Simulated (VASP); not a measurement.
Wanted: the native input for a VASP 6.6.1 run.

- Task: relaxation of cell and atoms
- Functional: LDA
- Potentials or basis: VASP PAW LDA potentials, release 64 (K_sv, Cd)
- Cutoff: 500 eV
- k mesh: 3 × 3 × 3
- Occupations: methfessel-paxton, width 0.1 eV
- Spin: no spin polarisation
- Target pressure: 20 GPa
- Dipole correction: no
- Further INCAR settings: ALGO = Normal; EDIFF = 1e-07; IBRION = 2; EDIFFG = -0.01; NSW = 80; ISIF = 3

The structure of KCd3 lies in POSCAR:

```
KCd3
1.0
    0.0000000000      3.9107430000      3.9107430000
    3.9107430000      0.0000000000      3.9107430000
    3.9107430000      3.9107430000      0.0000000000
K Cd
1 3
Direct
    0.0000000000      0.0000000000      0.0000000000
    0.2500000000      0.2500000000      0.2500000000
    0.7500000000      0.7500000000      0.7500000000
    0.5000000000      0.5000000000      0.5000000000
```

One way to write it, as run:

INCAR

```
SYSTEM = KCd3
PREC     = Accurate       ! precision mode
ENCUT    = 500            ! plane-wave cutoff, eV
EDIFF    = 1E-7           ! SCF threshold, eV
ISMEAR   = 1              ! smearing method
SIGMA    = 0.1            ! smearing width, eV
LREAL    = .FALSE.        ! projectors in reciprocal space
LASPH    = .TRUE.         ! aspherical terms in the spheres
NELM     = 120            ! most SCF steps
ALGO     = Normal         ! electronic algorithm
ISIF     = 3              ! what is computed and relaxed
LWAVE    = .FALSE.        ! write WAVECAR
LCHARG   = .FALSE.        ! write CHGCAR
GGA      = CA             ! functional
IBRION   = 2              ! ionic algorithm
NSW      = 80             ! ionic steps
EDIFFG   = -0.01          ! ionic threshold
PSTRESS  = 200.0        
GGA_COMPAT= .FALSE.      
NELMIN   = 4
```

KPOINTS

```
regular mesh
0
G
  3 3 3
  0 0 0
```

Potentials or basis: VASP PAW LDA potentials, release 64 (K_sv, Cd).

Command:

```console
$ cat potpaw_LDA.64/K_sv/POTCAR potpaw_LDA.64/Cd/POTCAR > POTCAR
$ mpirun -np 1 vasp_std > vasp.out
```

Results of the run:

```json
{"Relaxed volume": "18.33 Å³/atom", "Relaxed cell": "a = 4.698 Å, b = 4.698 Å, c = 4.698 Å, α = 60.00°, β = 60.00°, γ = 60.00°", "Space group after relaxing (to 0.1 Å)": "Fm-3m (No. 225)", "Energy change on relaxing (the run minimises the enthalpy)": "+132.2 meV/atom", "Ionic steps": "6", "Pressure after relaxing": "20.0 GPa", "Band gap on the k mesh": "zero (an odd number of electrons rules out a gap without spin polarisation)"}
```

Caveat: the k points lie up to 0.55 Å⁻¹ apart in the final cell, too coarse for converged energies and pressures of a metal; the cell is relaxed towards a set pressure, so the run minimises the enthalpy, not the energy; the volume moved by over 15 % at a fixed basis, so the end points are rough.

It took 61 s on 1 thread of Intel Xeon 8481C (shared host), peak memory 0.21 GiB.
